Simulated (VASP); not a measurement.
# Sn3As2 (P-6m2) in VASP: single point with PBE

Aim: the single point of Sn3As2 with PBE.

Program: VASP 6.6.1. These are calculated values, not measurements. Logs are shortened: lines on timing, memory, paths and dates and some standing lists are left out, and cuts for length are marked.

### 1 The cell of the first run

The structure is hexagonal, space group P-6m2 (No. 187). Conventional cell: a = 6.724 Å, b = 6.724 Å, c = 3.656 Å, α = 90.00°, β = 90.00°, γ = 120.00°. Sn (site symmetry mm2) has 6 As at 2.78 to 3.83 Å and 6 Sn at 3.09 to 3.66 Å within 3.9 Å. As (site symmetry -6m2) has 5 As at 3.66 to 3.88 Å and 12 Sn at 3.83 Å within 4.8 Å. Within 3.7 Å of As (site symmetry -6m2) lie 6 Sn at 2.78 Å and 2 As at 3.66 Å.

The cell was generated, and may not be a known phase.

### 2 Single point, PBE

Contents of INCAR:

```
SYSTEM = Sn3As2
PREC = Accurate
ENCUT = 500
EDIFF = 1E-6
ISMEAR = 0
SIGMA = 0.2
LREAL = .FALSE.
LASPH = .TRUE.
NELM = 120
ALGO = Normal
ISIF = 2
LWAVE = .FALSE.
LCHARG = .FALSE.
GGA = PE
NBANDS = 34
GGA_COMPAT = .FALSE.
```

Contents of KPOINTS:

```
regular mesh
0
G
  4 4 3
  0 0 0
```

Contents of POSCAR:

```
Sn3As2
1.0
    6.7243286345     -0.0000000037      0.0000000000
   -3.3621643140      5.8234394228      0.0000000000
    0.0000000000      0.0000000000      3.6562016645
Sn As
3 2
Direct
    0.4865493547      0.5134506453      0.5000000000
    0.4865493547     -0.0269012905      0.5000000000
    1.0269012905      0.5134506453      0.5000000000
    0.0000000000      0.0000000000      0.0000000000
    0.6666666667      0.3333333333      0.0000000000
```

Potentials or basis: VASP PAW PBE potentials, release 64 (Sn_d, As).

The run is started by

```
$ cat potpaw_PBE.64/Sn_d/POTCAR potpaw_PBE.64/As/POTCAR > POTCAR
$ mpirun -np 1 vasp_std > vasp.out
```

OUTCAR:

```text
SYSTEM = Sn3As2
   PREC = Accurate
   ENCUT = 500
   EDIFF = 1E-6
   ISMEAR = 0
   LREAL = .FALSE.
   LASPH = .TRUE.
   NELM = 120
   ISIF = 2
   GGA = PE

 ion  position               nearest neighbor table
   1  0.487  0.513  0.500-   5 2.78   5 2.78   3 3.09   2 3.09   3 3.63   2 3.63
   2  0.487  0.973  0.500-   5 2.78   5 2.78   1 3.09   3 3.09   1 3.63   3 3.63
   3  0.027  0.513  0.500-   5 2.78   5 2.78   1 3.09   2 3.09   1 3.63   2 3.63
   4  0.000  0.000  0.000-
   5  0.667  0.333  0.000-   3 2.78   3 2.78   2 2.78   2 2.78   1 2.78   1 2.78

  LATTYP: Found a hexagonal cell.
 ALAT       =     6.7243286345
 C/A-ratio  =     0.5437273910

  Lattice vectors:

 A1 = (   6.7243286345,  -0.0000000037,   0.0000000000)
 A2 = (  -3.3621643140,   5.8234394228,   0.0000000000)
 A3 = (   0.0000000000,   0.0000000000,   3.6562016645)

Analysis of symmetry for initial positions (statically):
=====================================================================
 Subroutine PRICEL returns:
 Original cell was already a primitive cell.

 Routine SETGRP: Setting up the symmetry group for a
 hexagonal supercell.

 Subroutine GETGRP returns: Found 12 space group operations
 (whereof 12 operations were pure point group operations)
 out of a pool of 24 trial point group operations.

The static configuration has the point symmetry D_3h.

Analysis of symmetry for dynamics (positions and initial velocities):
=====================================================================
 Subroutine PRICEL returns:
 Original cell was already a primitive cell.

 Routine SETGRP: Setting up the symmetry group for a
 hexagonal supercell.

 Subroutine GETGRP returns: Found 12 space group operations
 (whereof 12 operations were pure point group operations)
 out of a pool of 24 trial point group operations.

The dynamic configuration has the point symmetry D_3h.

 Subroutine INISYM returns: Found 12 space group operations
 (whereof 12 operations are pure point group operations),
 and found     1 'primitive' translations

----------------------------------------------------------------------------------------

                                     Primitive cell

  volume of cell :     143.1722

  direct lattice vectors                    reciprocal lattice vectors
     6.724328634 -0.000000004  0.000000000     0.148713731  0.085859913  0.000000000
[... 76 lines left out ...]
   LREAL  =      F    real-space projection
   EDIFFG = 0.1E-04   stopping-criterion for IOM
   NSW    =      0    number of steps for IOM
   IBRION =     -1    ionic relax: 0-MD 1-quasi-New 2-CG
   NFREE  =      0    steps in history (QN), initial steepest desc. (CG)
   ISIF   =      2    stress and relaxation
   ISYM   =      2    0-nonsym 1-usesym 2-fastsym
   POTIM  = 0.5000    time-step for ionic-motion
   TEBEG  =    0.0;   TEEND  =   0.0 temperature during run
   PSTRESS=    0.0 pullay stress
   NELECT =      52.0000    total number of electrons
   NUPDOWN=      -1.0000    fix difference up-down
   EMIN   =  10.00;   EMAX   =-10.00  energy-range for DOS
   EFERMI =   0.00;   METHOD = LEGACY
   ISMEAR =     0;   SIGMA  =   0.20  broadening in eV -4-tet -1-fermi 0-gaus
   EFERMI_NEDOS =   21; number of points for ismear=-14 and -15
   IALGO  =     38    algorithm
   IMIX   =      4    mixing-type and parameters
     AMIX     =   0.40;   BMIX     =  1.00
     AMIX_MAG =   1.60;   BMIX_MAG =  1.00
  volume/ion in A,a.u.               =      28.63       193.23
  Fermi-wavevector in a.u.,A,eV,Ry     =   1.168036  2.207269 18.562553  1.364309
  Thomas-Fermi vector in A             =   2.304529
   LORBIT       =      0    0 simple, 1 ext, 2 COOP (PROOUT), +10 PAW based schemes
   GGA     = PE    functional components
   LHFCALC =     F    Hartree Fock is set to
   AEXX    =    0.0000 exact exchange contribution
   IVDW    =     0    specifies the selected vdW correction
   LEPSILON=     F    determine dielectric tensor
   LRPA    =     F    only Hartree local field effects (RPA)
 non-spin polarized calculation
 Gauss-broadening in eV      SIGMA  =   0.20
  energy-cutoff  :      500.00
  volume of cell :      143.17
 maximum number of plane-waves:      3661
 NGX is ok and might be reduce to    50

 number of electron      51.9999996 magnetization

 Free energy of the ion-electron system (eV)
  ---------------------------------------------------
  ext. energy  EPLUGINS =         0.00000000
  ---------------------------------------------------
  free energy    TOTEN  =       -18.84168775 eV

  energy without entropy =      -18.78812925  energy(sigma->0) =      -18.81490850

 E-fermi :   5.4134     XC(G=0):  -9.5552

 val. band max:        5.3814672923   @ k =   0.0000   0.0000   0.0000
 cond. band min:       5.4208660254   @ k =   0.2500  -0.0000   0.0000
 fundamental gap:      0.0393987331
 Fermi energy:         5.4134331728

 k-point     1 :       0.0000    0.0000    0.0000
  band No.  band energies     occupation
      1     -16.2203      2.00000
      2     -16.1977      2.00000
      3     -16.1977      2.00000
      4     -16.1504      2.00000
      5     -16.1267      2.00000
      6     -16.0995      2.00000
[... 285 lines left out ...]
     33       8.5345      0.00000
     34      10.4048      0.00000

------------------------ aborting loop because EDIFF is reached ----------------------------------------

  FORCE on cell =-STRESS in cart. coord.  units (eV):
  Direction    XX          YY          ZZ          XY          YZ          ZX
  --------------------------------------------------------------------------------------
  -------------------------------------------------------------------------------------
  Total        0.0918182      0.0918182      0.2556545      0.0000000      0.0000000      0.0000000
  in kB        1.0274977      1.0274977      2.8609176      0.0000000      0.0000000      0.0000000
  external PRESSURE =       1.6386377 kB  Pullay stress =       0.0000000 kB

 VOLUME and BASIS-vectors are now :
 -----------------------------------------------------------------------------
  energy-cutoff  :      500.00
  volume of cell :      143.17
      direct lattice vectors                 reciprocal lattice vectors
     6.724328634 -0.000000004  0.000000000     0.148713731  0.085859913  0.000000000
    -3.362164314  5.823439423  0.000000000     0.000000000  0.171719825  0.000000000
     0.000000000  0.000000000  3.656201665     0.000000000  0.000000000  0.273507889

 POSITION                                       TOTAL-FORCE (eV/Angst)
 -----------------------------------------------------------------------------------
      1.54541      2.99005      1.82810        -0.066168      0.038202     -0.000000
      0.00000      5.66678      1.82810        -0.000000     -0.076404      0.000000
     -1.54541      2.99005      1.82810         0.066168      0.038202     -0.000000
      0.00000      0.00000      0.00000         0.000000     -0.000000     -0.000000
      3.36216      1.94115      0.00000        -0.000000     -0.000000     -0.000000
 -----------------------------------------------------------------------------------
    total drift:                                0.000000     -0.000000      0.000000

  FREE ENERGIE OF THE ION-ELECTRON SYSTEM (eV)
  ---------------------------------------------------
  free  energy   TOTEN  =       -18.8416877539 eV

  energy  without entropy=      -18.7881292462  energy(sigma->0) =      -18.81490850
```

OSZICAR:

```text
N       E                     dE             d eps       ncg     rms          rms(c)
DAV:   1     0.467368785189E+03    0.46737E+03   -0.25017E+04   552   0.197E+03
DAV:   2     0.449118975066E+02   -0.42246E+03   -0.41341E+03   552   0.506E+02
DAV:   3    -0.159927833737E+02   -0.60905E+02   -0.59740E+02   668   0.171E+02
DAV:   4    -0.190147591882E+02   -0.30220E+01   -0.30004E+01   624   0.402E+01
DAV:   5    -0.191011914635E+02   -0.86432E-01   -0.86396E-01   708   0.727E+00    0.374E+00
DAV:   6    -0.188533923095E+02    0.24780E+00   -0.48185E-01   732   0.429E+00    0.221E+00
DAV:   7    -0.188456330650E+02    0.77592E-02   -0.20642E-01   676   0.189E+00    0.930E-01
DAV:   8    -0.188418869413E+02    0.37461E-02   -0.19959E-02   630   0.790E-01    0.380E-01
DAV:   9    -0.188416407110E+02    0.24623E-03   -0.47719E-03   608   0.355E-01    0.825E-02
DAV:  10    -0.188416542571E+02   -0.13546E-04   -0.55917E-04   646   0.169E-01    0.507E-02
DAV:  11    -0.188416875693E+02   -0.33312E-04   -0.16965E-04   638   0.831E-02    0.929E-03
DAV:  12    -0.188416889504E+02   -0.13811E-05   -0.19313E-05   694   0.243E-02    0.669E-03
DAV:  13    -0.188416875058E+02    0.14446E-05   -0.25777E-06   484   0.972E-03    0.160E-03
DAV:  14    -0.188416877539E+02   -0.24812E-06   -0.42922E-07   310   0.521E-03
   1 F= -.18841688E+02 E0= -.18814909E+02  d E =-.535585E-01
```

Run time: 40 s. Hardware: 1 thread of AMD EPYC (Zen 3), shared host; peak memory 0.22 GiB.

Results:

```yaml
Free_energy: -18.8417 eV
Pressure: 0.2 GPa
Largest_force: 0.076 eV/Å
Band_gap_on_the_k_mesh: zero (bands 26 and 27 overlap by 1.41 eV)
```

Forces in eV/Å, atoms in the order of the input:
```
Sn  -0.066  0.038  0.000
Sn   0.000 -0.076  0.000
Sn   0.066  0.038  0.000
As   0.000  0.000  0.000
As   0.000  0.000  0.000
```

Caveat: the k points lie up to 0.57 Å⁻¹ apart, too coarse for converged energies and pressures of a metal; spin-orbit coupling is left out, which moves the levels of the heavy elements.

The gap in the log of VASP goes by the Fermi energy; the results here count the filled bands.